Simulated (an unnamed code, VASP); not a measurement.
ZnSe in VASP and in the unnamed code

Contents of INCAR:

```
SYSTEM = ZnSe
  PREC = Accurate
  ENCUT = 500
  EDIFF = 1E-6
  ISMEAR = 0
  SIGMA = 0.01
  LREAL = .False.
  LASPH = .True.
  NELM = 120
  ALGO = Normal
  ISIF = 2
  LWAVE = .False.
  LCHARG = .False.
  GGA = PS
  NBANDS = 16
  GGA_COMPAT = .False.
```

File KPOINTS:

```
regular mesh
0
Gamma
  9 9 9
  0 0 0
```

File POSCAR:

```
ZnSe
1.0
    0.0464879876      2.8496861263      2.8496861263
    2.8496861263      0.0464879876      2.8496861263
    2.8496861263      2.8496861263      0.0464879876
Zn Se
1 1
Direct
    0.0013770166      0.0013770166      0.0013770166
    0.2486229834      0.2486229834      0.2486229834
```

Input for the unnamed code:

```yaml
crystal:
  lattice:
    - [0.0464879876, 2.8496861263, 2.8496861263]
    - [2.8496861263, 0.0464879876, 2.8496861263]
    - [2.8496861263, 2.8496861263, 0.0464879876]
  atoms:
    - { symbol: Zn, position: [0.0013770166, 0.0013770166, 0.0013770166] }
    - { symbol: Se, position: [0.2486229834, 0.2486229834, 0.2486229834] }
basis:
  ecutwfc: 600.0
kpoints:
  mp_grid: { grid: [9, 9, 9] }
  band_path:
    path:
      - [0.0, 0.0, 0.0]
      - [0.0, 0.0, 0.0]
      - [0.5, 0.5, 0.0]
      - [0.0, 0.5, 0.5]
      - [0.5, 0.5, 0.5]
      - [0.0, 0.0, 0.5]
      - [0.0063357176, 0.0063357176, 0.0063357176]
      - [-0.0063357176, -0.0063357176, -0.0063357176]
      - [0.0063357176, 0.0063357176, 0.0063357176]
      - [-0.0063357176, -0.0063357176, -0.0063357176]
    npoints: 1
hamiltonian:
  xc: pbesol
scf:
  occupations: { method: fixed }
  n_extra_bands: 5
output:
  forces: true
  stress: true
  eigenvalues: true
```

Alike in both runs: task single point; functional PBEsol; k mesh 9 × 9 × 9; no spin polarisation.

|  | VASP | unnamed code |
| --- | --- | --- |
| version | VASP 6.6.1 | unnamed code |
| potentials or method | VASP PAW PBE potentials, release 64 (Zn, Se), cutoff 500 eV | scalar-relativistic, plane waves, PAW |
| occupations | gaussian, width 0.01 eV | fixed |
| valence electrons in the cell | 18 | 28 |

|  | VASP | unnamed code | unnamed code less VASP |
| --- | --- | --- | --- |
| gap on the k mesh at the Fermi level (eV) | 1.14 | 1.14 | -0.002 |
| least direct gap on the mesh (eV) | 1.14 | 1.14 | -0.002 |
| pressure (GPa) | -0.4 | -0.7 | -0.25 |
| traceless stress, the component that is largest in VASP (GPa) | -0.66 | -0.65 | +0.003 |

VASP's potentials were made for PBE, not for PBEsol. VASP's potentials hold 18 valence electrons a cell and the unnamed code's 28, so a difference there can come from the potentials and not from the codes.

Run times:

|  | VASP | unnamed code |
| --- | --- | --- |
| wall time | not given | 3 s |
| run on | 1 core | 4 threads |
| processor | Intel Xeon 8259CL | Intel Xeon Platinum 8488C (Sapphire Rapids) |
| launch command | `mpirun -np 1 vasp_std > vasp.out` | `dft run input.yaml --threads 4 --pin off --max-ram 8192MiB --backend cpu --events-out ev --progress --plain --runs-dir out` |

Each run was timed once on a host shared with other jobs, which can slow it. A run may also have computed things that aren't shown. The unnamed code was a development build.
